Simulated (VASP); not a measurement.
Crystal: Mg2O.

```
CELL_PARAMETERS angstrom
5.00000 0.00000 0.00000
0.00000 5.00000 0.00000
0.00000 0.00000 3.30000
ATOMIC_POSITIONS crystal
Mg 0.80000 0.20000 0.50000
Mg 0.20000 0.80000 0.50000
Mg 0.30000 0.30000 0.00000
Mg 0.70000 0.70000 0.00000
O 0.50000 0.50000 0.50000
O 0.00000 0.00000 0.00000
```

* Program: VASP 6.6.1
* Task: relaxation of cell and atoms
* Functional: PBE
* Potentials or basis: VASP PAW PBE potentials, release 64 (Mg, O)
* Cutoff: 600 eV
* k mesh: 3 × 3 × 5
* Occupations: gaussian, width 0.2 eV
* Spin: no spin polarisation

At the start: pressure 4.0 GPa; volume 13.75 Å³/atom.

How do energy, volume and symmetry change on relaxing?

Over 4 steps the energy falls by 59.3 meV/atom and the volume is 14.35 Å³/atom (+4.4 %); space group P4_2/mnm (No. 136, to 0.1 Å) before and after.

The path:
```csv
step,energy change (eV),largest force (eV/Å),pressure (GPa),volume (Å³)
1,0.0000,0.5326,3.96,82.50
2,-0.2960,0.1919,-0.49,86.52
3,-0.3291,0.0481,-2.24,88.43
4,-0.3559,0.0113,-0.40,86.09
```

Final structure:
```
CELL_PARAMETERS angstrom
5.25619 0.00000 0.00000
0.00000 5.25619 0.00000
0.00000 0.00000 3.11626
ATOMIC_POSITIONS crystal
Mg 0.79390 0.20610 0.50000
Mg 0.20610 0.79390 0.50000
Mg 0.29390 0.29390 0.00000
Mg 0.70610 0.70610 0.00000
O 0.50000 0.50000 0.50000
O 0.00000 0.00000 0.00000
```

Caveat: the k points lie up to 0.40 Å⁻¹ apart in the final cell.

The PBE cell relaxation behind this (6 atoms in its input) took 52 s of wall time on one MPI rank of Intel Xeon 8481C. Launch command: `mpirun -np 1 vasp_std > vasp.out`. The host was shared, so the time is rough.
